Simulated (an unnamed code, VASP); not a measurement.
# One calculation of Sb, two programs

The input INCAR:

```
PREC = Accurate ; ENCUT = 500
EDIFF = 1E-7 ; ISMEAR = -1
SIGMA = 0.05 ; LREAL = False
LASPH = True ; NELM = 200
ALGO = Normal ; ISIF = 3
LWAVE = False ; LCHARG = False
LNONCOLLINEAR = True ; MAGMOM = 0 0 0 0 0 0
LORBIT = 11 ; LSORBIT = True
GGA_COMPAT = False ; LORBMOM = True
GGA = PE ; IBRION = 2
NSW = 60 ; EDIFFG = -0.005
NELMIN = 4
```

Contents of KPOINTS:

```
Automatic mesh
0
Gamma
  11 11 11
```

POSCAR

```
Sb
1.0
    0.0000000000      3.2710663102      3.2710663102
    3.2710663102      0.0000000000      3.2710663102
    3.2710663102      3.2710663102      0.0000000000
Sb
2
Direct
   -0.1250000000     -0.1250000000     -0.1250000000
    0.1250000000      0.1250000000      0.1250000000
```

Input for the unnamed code:

```yaml
crystal:
  lattice:
    - [0.0, 3.2710663102, 3.2710663102]
    - [3.2710663102, 0.0, 3.2710663102]
    - [3.2710663102, 3.2710663102, 0.0]
  atoms:
    - { symbol: Sb, position: [-0.125, -0.125, -0.125] }
    - { symbol: Sb, position: [0.125, 0.125, 0.125] }
kpoints:
  mp_grid: { grid: [11, 11, 11] }
scf:
  occupations: { method: fermi_dirac, width: 0.05 }
hamiltonian:
  xc: pbe
  pseudopotentials: { kind: paw_fr }
output:
  forces: true
  stress: true
relax:
  f_tol: 0.005
  max_steps: 40
  cell: {}
magnetization:
  noncollinear: true
  spin_orbit: true
```

Alike in both runs: task relaxation of cell and atoms; functional PBE; k mesh 11 × 11 × 11; occupations fermi-dirac, width 0.05 eV; non-collinear spin, spin-orbit coupling.

|  | VASP | unnamed code |
| --- | --- | --- |
| version | VASP 6.6.1 | unnamed code |
| potentials or method | VASP PAW PBE potentials, release 64 (Sb) | PAW with the unnamed code's default frozen-core files, fully relativistic files with spin-orbit coupling |
| plane-wave cutoff (eV) | 500 | 420 |
| valence electrons in the cell | 10 | 30 |

```csv
,VASP,unnamed code,unnamed code less VASP
net moment per atom (μB),0.00,0.00,0.000
relaxed volume (Å³/atom),42.81,42.78,-0.025
relaxed cell length with the largest relative difference (Å),4.947,4.946,-0.0010
```

VASP's potentials hold 10 valence electrons a cell and the unnamed code's 30, so a difference there can come from the potentials and not from the codes.

Noted on VASP's run: the volume moved by over 15 %.

Time and hardware:

|  | unnamed code | VASP |
| --- | --- | --- |
| wall time | 39 s | not given |
| run on | 2 threads | 1 core |
| processor | Intel Xeon Platinum 8488C (Sapphire Rapids) | Intel Xeon 6975P-C (Granite Rapids) |
| launch command | `dft run input.yaml --threads 2 --pin off --max-ram 5120MiB --backend cpu --events-out ev --progress --plain --runs-dir out` | `mpirun -np 1 vasp_ncl > vasp.out` |

Each run was timed once on a shared host, so it is rough. The unnamed code's time covers its whole relaxation, of 7 steps. The unnamed code was a development build.
